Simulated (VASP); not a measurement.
Here is a VASP 6.6.1 calculation.

File INCAR:

```
SYSTEM = Zr2F
PREC = Accurate
ENCUT = 600
EDIFF = 1E-6
ISMEAR = 0
SIGMA = 0.2
LREAL = .False.
LASPH = .True.
NELM = 120
ALGO = Normal
ISIF = 2
LWAVE = .False.
LCHARG = .False.
GGA = PE
NBANDS = 40
GGA_COMPAT = .False.
```

KPOINTS

```
Automatic mesh
0
Gamma
  4 4 3
  0 0 0
```

POSCAR

```
Zr2F
1.0
    4.7626106120      0.0000000029      0.0000000000
   -2.3813053085      4.1245417769      0.0000000000
    0.0000000000      0.0000000000      5.7694911100
Zr F
4 2
Direct
    0.0000000000      0.0000000000      0.0000000000
    0.0000000000      0.0000000000      0.5000000000
    0.3333333333      0.6666666667      0.7500000000
    0.6666666667      0.3333333333      0.2500000000
    0.3333333333      0.6666666667      0.2500000000
    0.6666666667      0.3333333333      0.7500000000
```

Potentials or basis: VASP PAW PBE potentials, release 64 (Zr_sv, F).

Command:

```console
$ cat potpaw_PBE.64/Zr_sv/POTCAR potpaw_PBE.64/F/POTCAR > POTCAR
$ mpirun -np 1 vasp_std > vasp.out
```

(1) What does it give for the pressure?

(2) What does it give for the band gap on the k mesh?

## Answers

(1) -0.5 GPa.

(2) zero (bands 31 and 32 overlap by 0.25 eV).

Caveat: the k points lie up to 0.38 Å⁻¹ apart.

Cost: the PBE single point behind this (6 atoms in its input) took 70 s on one MPI rank of Intel Xeon (Emerald Rapids). The host was shared with other jobs, which can slow a run.
